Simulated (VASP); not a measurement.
# Ti2S in VASP: a series of runs

Ti2S is run at these levels: PBEsol; tasks: single point.

Everything below comes from runs of VASP 6.6.1. Logs are shortened: lines on timing, memory, paths and dates and some standing lists are left out, and cuts for length are marked.

## (1) The cell of the first run

The cell holds a slab with vacuum, 3 atoms: a = 3.336 Å, b = 3.336 Å, c = 18.483 Å, α = 90.00°, β = 90.00°, γ = 120.00°.

## (2) Single point, PBEsol

Contents of INCAR:

```
  PREC = Accurate
  ENCUT = 400
  EDIFF = 1E-6
  ISMEAR = -1
  SIGMA = 0.03
  LREAL = F
  LASPH = T
  NELM = 120
  ALGO = Normal
  ISIF = 2
  LWAVE = F
  LCHARG = T
  LDIPOL = T
  IDIPOL = 3
  DIPOL = 0.5 0.5 0.500
  GGA = PS
  LELF = T
  LVHAR = T
  LVACPOTAV = T
  NBANDS = 22
  EFIELD = -0.2
  GGA_COMPAT = F
  NELMDL = -8
```

Contents of KPOINTS:

```
Automatic mesh
0
Gamma
  15 15 1
```

Contents of POSCAR:

```
Ti2S
1.0
    3.3359381824      0.0000000000      0.0000000000
   -1.6679690912      2.8890072114      0.0000000000
    0.0000000000      0.0000000000     18.4829000000
S Ti
1 2
Direct
    0.0000000000      0.0000000000      0.5000000000
    0.3333333333      0.6666666667      0.5671672554
    0.6666666667      0.3333333333      0.4328327446
```

Potentials or basis: VASP PAW PBE potentials, release 64 (S, Ti_sv).

Started as:

```bash
$ cat potpaw_PBE.64/S/POTCAR potpaw_PBE.64/Ti_sv/POTCAR > POTCAR
$ mpirun -np 1 vasp_std > vasp.out
```

OUTCAR:

```text
PREC = Accurate
   ENCUT = 400
   EDIFF = 1E-6
   ISMEAR = -1
   LREAL = F
   LASPH = T
   NELM = 120
   ISIF = 2
   GGA = PS
   NELMDL = -8

 ion  position               nearest neighbor table
   1  0.000  0.000  0.500-   2 2.29   3 2.29   2 2.29   3 2.29   3 2.29   2 2.29
   2  0.333  0.667  0.567-   1 2.29   1 2.29   1 2.29
   3  0.667  0.333  0.433-   1 2.29   1 2.29   1 2.29

  LATTYP: Found a hexagonal cell.
 ALAT       =     3.3359381824
 C/A-ratio  =     5.5405403186

  Lattice vectors:

 A1 = (   3.3359381824,   0.0000000000,   0.0000000000)
 A2 = (  -1.6679690912,   2.8890072114,   0.0000000000)
 A3 = (   0.0000000000,   0.0000000000,  18.4829000000)

Analysis of symmetry for initial positions (statically):
=====================================================================
 Subroutine PRICEL returns:
 Original cell was already a primitive cell.

 Routine SETGRP: Setting up the symmetry group for a
 hexagonal supercell.

 Subroutine GETGRP returns: Found 12 space group operations
 (whereof 12 operations were pure point group operations)
 out of a pool of 24 trial point group operations.

The static configuration has the point symmetry D_3d.

Analysis of symmetry for dynamics (positions and initial velocities):
=====================================================================
 An external electric field (EFIELD) may reduce the allowed symmetry operations
 Subroutine PRICEL returns:
 Original cell was already a primitive cell.

 Routine SETGRP: Setting up the symmetry group for a
 hexagonal supercell.

 Subroutine GETGRP returns: Found  6 space group operations
 (whereof  6 operations were pure point group operations)
 out of a pool of 24 trial point group operations.

The dynamic configuration has the point symmetry C_3v.

 Subroutine INISYM returns: Found  6 space group operations
 (whereof  6 operations are pure point group operations),
 and found     1 'primitive' translations

----------------------------------------------------------------------------------------

                                     Primitive cell

  volume of cell :     178.1299

  direct lattice vectors                    reciprocal lattice vectors
     3.335938182  0.000000000  0.000000000     0.299765747  0.173069835  0.000000000
    -1.667969091  2.889007211  0.000000000     0.000000000  0.346139669  0.000000000
     0.000000000  0.000000000 18.482900000     0.000000000  0.000000000  0.054104064

  length of vectors
     3.335938182  3.335938182 18.482900000     0.346139669  0.346139669  0.054104064

  position of ions in fractional coordinates (direct lattice)
     0.000000000  0.000000000  0.500000000
     0.333333333  0.666666667  0.567167255
     0.666666667  0.333333333  0.432832745

  ion indices of the primitive-cell ions
   primitive index   ion index
                 1           1
                 2           2
                 3           3

----------------------------------------------------------------------------------------

 KPOINTS: Automatic mesh

Automatic generation of k-mesh.
 Grid dimensions read from file:
 generate k-points for:   15   15    1

 Generating k-lattice:

  Cartesian coordinates                     Fractional coordinates (reciprocal lattice)
     0.019984383  0.011537989  0.000000000     0.066666667 -0.000000000  0.000000000
     0.000000000  0.023075978  0.000000000     0.000000000  0.066666667  0.000000000
     0.000000000  0.000000000  0.054104064     0.000000000  0.000000000  1.000000000

  Length of vectors
     0.023075978  0.023075978  0.054104064

  Shift w.r.t. Gamma in fractional coordinates (k-lattice)
     0.000000000  0.000000000  0.000000000

 Subroutine IBZKPT returns following result:
 ===========================================

 Found     27 irreducible k-points:

 Following reciprocal coordinates:
            Coordinates               Weight
  0.000000  0.000000  0.000000      1.000000
  0.066667  0.000000  0.000000      6.000000
  0.133333  0.000000  0.000000      6.000000
  0.200000 -0.000000  0.000000      6.000000
  0.266667  0.000000  0.000000      6.000000
  0.333333  0.000000  0.000000      6.000000
[... 16 lines left out ...]
  0.333333  0.200000  0.000000     12.000000
  0.400000  0.200000  0.000000      6.000000
 [... further k-points ...]
   k-points           NKPTS =     27   k-points in BZ     NKDIM =     27   number of bands    NBANDS=     22
   number of dos      NEDOS =    301   number of ions     NIONS =      3
   total plane-waves  NPLWV =  72576
   dimension x,y,z NGX =    24 NGY =   24 NGZ =  126
   dimension x,y,z NGXF=    48 NGYF=   48 NGZF=  252
   ions per type =               1   2
   NGX,Y,Z   is equivalent  to a cutoff of  11.96, 11.96, 11.33 a.u.
   NGXF,Y,Z  is equivalent  to a cutoff of  23.92, 23.92, 22.67 a.u.
 SYSTEM =  unknown system
   PREC   = accura    normal or accurate (medium, high low for compatibility)
   ISTART =      0    job   : 0-new  1-cont  2-samecut
   ICHARG =      2    charge: 1-file 2-atom 10-const
   ISPIN  =      1    spin polarized calculation?
   LNONCOLLINEAR =      F non collinear calculations
   LSORBIT =      F    spin-orbit coupling
   LASPH  =      T    aspherical Exc in radial PAW
   ENCUT  =  400.0 eV  29.40 Ry    5.42 a.u.   5.44  5.44 30.14*2*pi/ulx,y,z
   NELM   =    120;   NELMIN=  2; NELMDL= -8     # of ELM steps
   EDIFF  = 0.1E-05   stopping-criterion for ELM
   LREAL  =      F    real-space projection
   EDIFFG = 0.1E-04   stopping-criterion for IOM
   NSW    =      0    number of steps for IOM
   IBRION =     -1    ionic relax: 0-MD 1-quasi-New 2-CG
   NFREE  =      0    steps in history (QN), initial steepest desc. (CG)
   ISIF   =      2    stress and relaxation
   ISYM   =      2    0-nonsym 1-usesym 2-fastsym
   POTIM  = 0.5000    time-step for ionic-motion
   TEBEG  =    0.0;   TEEND  =   0.0 temperature during run
   PSTRESS=    0.0 pullay stress
   NELECT =      30.0000    total number of electrons
   NUPDOWN=      -1.0000    fix difference up-down
   EMIN   =  10.00;   EMAX   =-10.00  energy-range for DOS
   EFERMI =   0.00;   METHOD = LEGACY
   ISMEAR =    -1;   SIGMA  =   0.03  broadening in eV -4-tet -1-fermi 0-gaus
   EFERMI_NEDOS =   21; number of points for ismear=-14 and -15
   IALGO  =     38    algorithm
   IMIX   =      4    mixing-type and parameters
     AMIX     =   0.40;   BMIX     =  1.00
     AMIX_MAG =   1.60;   BMIX_MAG =  1.00
  volume/ion in A,a.u.               =      59.38       400.69
  Fermi-wavevector in a.u.,A,eV,Ry     =   0.904072  1.708448 11.120669  0.817346
  Thomas-Fermi vector in A             =   2.027474
   LORBIT       =      0    0 simple, 1 ext, 2 COOP (PROOUT), +10 PAW based schemes
   GGA     = PS    functional components
   LHFCALC =     F    Hartree Fock is set to
   AEXX    =    0.0000 exact exchange contribution
   IVDW    =     0    specifies the selected vdW correction
   LEPSILON=     F    determine dielectric tensor
   LRPA    =     F    only Hartree local field effects (RPA)
 non-spin polarized calculation
  energy-cutoff  :      400.00
  volume of cell :      178.13
 maximum number of plane-waves:      3301
 NGX is ok and might be reduce to    24
   NGX = 11   NGY = 11   NGZ = 61

 dipolmoment           0.000000      0.000000      0.135494 electrons x Angstroem

 number of electron      30.0000023 magnetization

 dipolmoment           0.000000      0.000000     -0.073622 electrons x Angstroem

 Free energy of the ion-electron system (eV)
  ---------------------------------------------------
  ext. energy  EPLUGINS =         0.00000000
  ---------------------------------------------------
  free energy    TOTEN  =       -21.65678216 eV

  energy without entropy =      -21.64345894  energy(sigma->0) =      -21.65012055

 E-fermi :  -0.5052     XC(G=0):  -4.1150

 val. band max:       -0.5335120803   @ k =   0.0667   0.0000   0.0000
 cond. band min:      -0.4814777899   @ k =   0.4667   0.0667   0.0000
 fundamental gap:      0.0520342904
 Fermi energy:        -0.5052417790

 k-point     1 :       0.0000    0.0000    0.0000
  band No.  band energies     occupation
      1     -57.3243      2.00000
      2     -57.2927      2.00000
      3     -33.9767      2.00000
      4     -33.7503      2.00000
      5     -33.6186      2.00000
      6     -33.6186      2.00000
[... 14 lines left out ...]
     21       1.1588      0.00000
     22       2.0135      0.00000

 k-point     2 :       0.0667    0.0000    0.0000
  band No.  band energies     occupation
      1     -57.3233      2.00000
      2     -57.2922      2.00000
      3     -33.9740      2.00000
      4     -33.7519      2.00000
      5     -33.6257      2.00000
      6     -33.6216      2.00000
[... 14 lines left out ...]
     21       1.1798      0.00000
     22       2.1298      0.00000

 k-point     3 :       0.1333    0.0000    0.0000
  band No.  band energies     occupation
      1     -57.3202      2.00000
      2     -57.2909      2.00000
      3     -33.9665      2.00000
      4     -33.7574      2.00000
      5     -33.6454      2.00000
      6     -33.6295      2.00000
[... 14 lines left out ...]
     21       1.2300      0.00000
     22       2.3935      0.00000

 k-point     4 :       0.2000   -0.0000    0.0000
  band No.  band energies     occupation
      1     -57.3154      2.00000
      2     -57.2891      2.00000
      3     -33.9550      2.00000
      4     -33.7686      2.00000
      5     -33.6726      2.00000
      6     -33.6405      2.00000
[... 14 lines left out ...]
     21       1.3438      0.00000
     22       2.6717      0.00000

 k-point     5 :       0.2667    0.0000    0.0000
  band No.  band energies     occupation
      1     -57.3098      2.00000
      2     -57.2874      2.00000
      3     -33.9410      2.00000
      4     -33.7883      2.00000
      5     -33.6991      2.00000
      6     -33.6688      2.00000
[... 417 lines left out ...]
 k-point    22 :       0.2667    0.2000    0.0000
  band No.  band energies     occupation
      1     -57.2979      2.00000
      2     -57.2855      2.00000
      3     -33.9060      2.00000
      4     -33.8244      2.00000
      5     -33.7564      2.00000
      6     -33.7047      2.00000
[... 14 lines left out ...]
     21       2.3417      0.00000
     22       2.6217      0.00000

 k-point    23 :       0.3333    0.2000    0.0000
  band No.  band energies     occupation
      1     -57.2940      2.00000
      2     -57.2858      2.00000
      3     -33.8891      2.00000
      4     -33.8450      2.00000
      5     -33.7669      2.00000
      6     -33.7081      2.00000
[... 14 lines left out ...]
     21       2.3355      0.00000
     22       2.5529      0.00000

 k-point    24 :       0.4000    0.2000    0.0000
  band No.  band energies     occupation
      1     -57.2924      2.00000
      2     -57.2862      2.00000
      3     -33.8755      2.00000
      4     -33.8603      2.00000
      5     -33.7697      2.00000
      6     -33.7091      2.00000
[... 14 lines left out ...]
     21       2.5268      0.00000
     22       2.5277      0.00000

 [... further k-points ...]

------------------------ aborting loop because EDIFF is reached ----------------------------------------

  FORCE on cell =-STRESS in cart. coord.  units (eV):
  Direction    XX          YY          ZZ          XY          YZ          ZX
  --------------------------------------------------------------------------------------
  -------------------------------------------------------------------------------------
  Total        0.0108002      0.0108002     -0.0386437      0.0000000      0.0000000      0.0000000
  in kB        0.0971419      0.0971419     -0.3475783      0.0000000      0.0000000      0.0000000
  external PRESSURE =      -0.0510982 kB  Pullay stress =       0.0000000 kB

 VOLUME and BASIS-vectors are now :
 -----------------------------------------------------------------------------
  energy-cutoff  :      400.00
  volume of cell :      178.13
      direct lattice vectors                 reciprocal lattice vectors
     3.335938182  0.000000000  0.000000000     0.299765747  0.173069835  0.000000000
    -1.667969091  2.889007211  0.000000000     0.000000000  0.346139669  0.000000000
     0.000000000  0.000000000 18.482900000     0.000000000  0.000000000  0.054104064

 POSITION                                       TOTAL-FORCE (eV/Angst)
 -----------------------------------------------------------------------------------
      0.00000      0.00000      9.24145        -0.000000      0.000000      0.016529
     -0.00000      1.92600     10.48290         0.000000     -0.000000      0.040939
      1.66797      0.96300      8.00000         0.000000     -0.000000     -0.057468
 -----------------------------------------------------------------------------------
    total drift:                                0.000000     -0.000000      0.000011

  FREE ENERGIE OF THE ION-ELECTRON SYSTEM (eV)
  ---------------------------------------------------
  free  energy   TOTEN  =       -21.6567821632 eV

  energy  without entropy=      -21.6434589364  energy(sigma->0) =      -21.65012055
```

It used 170 s of CPU time on 1 thread of Intel Xeon 8481C, with other jobs on the host.

What came out:

| Item | Value |
| --- | --- |
| Free energy | -21.6568 eV |
| Largest force | 0.057 eV/Å |
| Band gap on the k mesh | zero (bands 15 and 16 overlap by 0.37 eV) |

Forces in eV/Å, atoms in the order of the input:
```
S    0.000  0.000  0.017
Ti   0.000  0.000  0.041
Ti   0.000  0.000 -0.057
```

Levels at points of the mesh, in eV from the Fermi level:
```
           k point  band 11  band 12  band 13  band 14  band 15  band 16  band 17  band 18  band 19  band 20
(0.00, 0.00, 0.00)    -4.71    -4.71    -1.19    -0.30    -0.30    -0.16    -0.09     0.32     0.32     1.66
```

Caveat: the PAW data sets were made with another functional, which shifts forces and pressure a little.

[end of part 1 of 2]

The gap in the log of VASP goes by the Fermi energy; the results here count the filled bands.